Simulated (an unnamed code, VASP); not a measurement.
## In3AgO4: VASP beside the unnamed code

File INCAR:

```
SYSTEM = In3AgO4
PREC = Accurate
ENCUT = 600
EDIFF = 1E-6
ISMEAR = 0
SIGMA = 0.1
LREAL = .False.
LASPH = .True.
NELM = 80
ALGO = Normal
ISIF = 3
LWAVE = .False.
LCHARG = .False.
GGA = PE
IBRION = 2
NSW = 90
EDIFFG = -0.04
```

KPOINTS

```
regular mesh
0
Gamma
  4 4 4
  0 0 0
```

POSCAR

```
In3AgO4
1.0
    5.2007734106      0.0000000000      0.0000000000
    0.0000000000      5.2007734106      0.0000000000
    0.0000000000      0.0000000000      5.2007734106
In Ag O
3 1 4
Direct
    0.5000000000      0.0000000000      0.0000000000
    0.0000000000      0.5000000000      0.0000000000
    0.0000000000      0.0000000000      0.5000000000
    0.0000000000      0.0000000000      0.0000000000
    0.2350000000      0.2350000000      0.2350000000
    0.2350000000      0.7650000000      0.7650000000
    0.7650000000      0.7650000000      0.2350000000
    0.7650000000      0.2350000000      0.7650000000
```

Input for the unnamed code:

```yaml
crystal:
  lattice:
    - [5.2007734106, 0.0, 0.0]
    - [0.0, 5.2007734106, 0.0]
    - [0.0, 0.0, 5.2007734106]
  atoms:
    - { symbol: In, position: [0.5, 0.0, 0.0] }
    - { symbol: In, position: [0.0, 0.5, 0.0] }
    - { symbol: In, position: [0.0, 0.0, 0.5] }
    - { symbol: Ag, position: [0.0, 0.0, 0.0] }
    - { symbol: O, position: [0.235, 0.235, 0.235] }
    - { symbol: O, position: [0.235, 0.765, 0.765] }
    - { symbol: O, position: [0.765, 0.765, 0.235] }
    - { symbol: O, position: [0.765, 0.235, 0.765] }
basis:
  ecutwfc: 420
kpoints:
  mp_grid: { grid: [4, 4, 4] }
hamiltonian:
  xc: pbe
scf:
  occupations: { method: gaussian, width: 0.1 }
  lower_state_search: "off"
output:
  forces: true
  stress: true
  eigenvalues: true
relax:
  adjacent_minimum: "off"
  f_tol: 0.04
  max_steps: 70
  cell: { stress_tol: 0.4 }
```

Alike in both runs: task relaxation of cell and atoms; functional PBE; k mesh 4 × 4 × 4; occupations gaussian, width 0.1 eV; no spin polarisation.

|  | VASP | unnamed code |
| --- | --- | --- |
| version | VASP 6.6.1 | unnamed code |
| potentials or method | VASP PAW PBE potentials, release 64 (In_d, Ag, O) | scalar-relativistic, plane waves, PAW |
| plane-wave cutoff (eV) | 600 | 420 |
| valence electrons in the cell | 74 | 82 |

```tsv
	VASP	unnamed code	unnamed code less VASP
gap on the k mesh at the Fermi level, each at its own relaxed structure (eV)	none	none	-
relaxed volume (Å³/atom)	19.88	19.82	-0.060
relaxed length of the cell vector where the two differ most in proportion (Å)	5.418	5.413	-0.0055
```

A gap of «none» marks a metal or a gap that the smearing closes. VASP's potentials hold 74 valence electrons a cell and the unnamed code's 82, so a difference there can come from the potentials and not from the codes.

Time and hardware:

|  | VASP | unnamed code |
| --- | --- | --- |
| wall time | not given | 51 s |
| run on | 1 core | 1 thread |
| processor | AMD EPYC 7R43 (Zen 3) | Arm Neoverse V1 |
| launch command | `mpirun -np 1 vasp_std > vasp.out` | `dft run input.yaml --threads 1 --pin off --max-ram 2560MiB --backend cpu --events-out ev --progress --plain --runs-dir out` |

Each run was timed once on a host shared with other jobs, which can slow it. The unnamed code's time covers its whole relaxation, of 6 steps. The unnamed code was a development build. These times show the scale of the cost.
